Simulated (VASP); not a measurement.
Here is a VASP 6.6.1 calculation.

The input POSCAR:

```
LiBr
1.0
    0.0000000000      2.7669606940      2.7669606940
    2.7669606940      0.0000000000      2.7669606940
    2.7669606940      2.7669606940      0.0000000000
Li Br
1 1
Direct
    0.0000000000      0.0000000000      0.0000000000
    0.5000000000      0.5000000000      0.5000000000
```

INCAR.step1

```
SYSTEM = LiBr
PREC     = Accurate       ! precision mode
ENCUT    = 650            ! plane-wave cutoff, eV
EDIFF    = 1E-5           ! SCF threshold, eV
ISMEAR   = 0              ! smearing method
SIGMA    = 0.01           ! smearing width, eV
LREAL    = .False.        ! projectors in reciprocal space
LASPH    = .True.         ! aspherical terms in the spheres
NELM     = 120            ! most SCF steps
ALGO     = Normal         ! electronic algorithm
ISIF     = 2              ! what is computed and relaxed
LWAVE    = .True.         ! write WAVECAR
LCHARG   = .False.        ! write CHGCAR
NBANDS   = 12             ! bands
GGA      = PE             ! functional
GGA_COMPAT= .False.
```

File INCAR.step2:

```
SYSTEM = LiBr
PREC     = Accurate       ! precision mode
ENCUT    = 650            ! plane-wave cutoff, eV
EDIFF    = 1E-6           ! SCF threshold, eV
ISMEAR   = 0              ! smearing method
SIGMA    = 0.01           ! smearing width, eV
LREAL    = .False.        ! projectors in reciprocal space
LASPH    = .True.         ! aspherical terms in the spheres
NELM     = 120            ! most SCF steps
ALGO     = Normal         ! electronic algorithm
ISIF     = 2              ! what is computed and relaxed
LWAVE    = .False.        ! write WAVECAR
LCHARG   = .False.        ! write CHGCAR
GGA      = PE             ! functional
LHFCALC  = .True.         ! exact exchange
HFSCREEN = 0.2079         ! screening, 1/A
PRECFOCK = Normal       
NBANDS   = 12             ! bands
ISTART   = 1            
GGA_COMPAT= .False.
```

Contents of KPOINTS:

```
regular mesh
0
Gamma
  6 6 6
  0 0 0
```

Potentials or basis: VASP PAW PBE potentials, release 64 (Li_sv, Br).

The run is started by

```bash
$ cat potpaw_PBE.64/Li_sv/POTCAR potpaw_PBE.64/Br/POTCAR > POTCAR
$ cp INCAR.step1 INCAR
$ mpirun -np 1 vasp_std > vasp.out
$ cp INCAR.step2 INCAR
$ mpirun -np 1 vasp_std > vasp.out
```

**Question.** Predict the pressure.

**Answer.** -0.9 GPa.

**Question.** What does it give for the band gap on the k mesh?

**Answer.** 6.07 eV.

Caveat: the cell differs from its parent crystal (strain +1.0%); the PAW data sets were made with another functional, which shifts forces and pressure a little.

Timing: a run of the HSE06 single point behind this (2 atoms in its input) needed 41 min on one MPI rank of Intel Xeon Platinum 8259CL (Skylake/Cascade Lake). The host was shared with other jobs, which can slow a run.
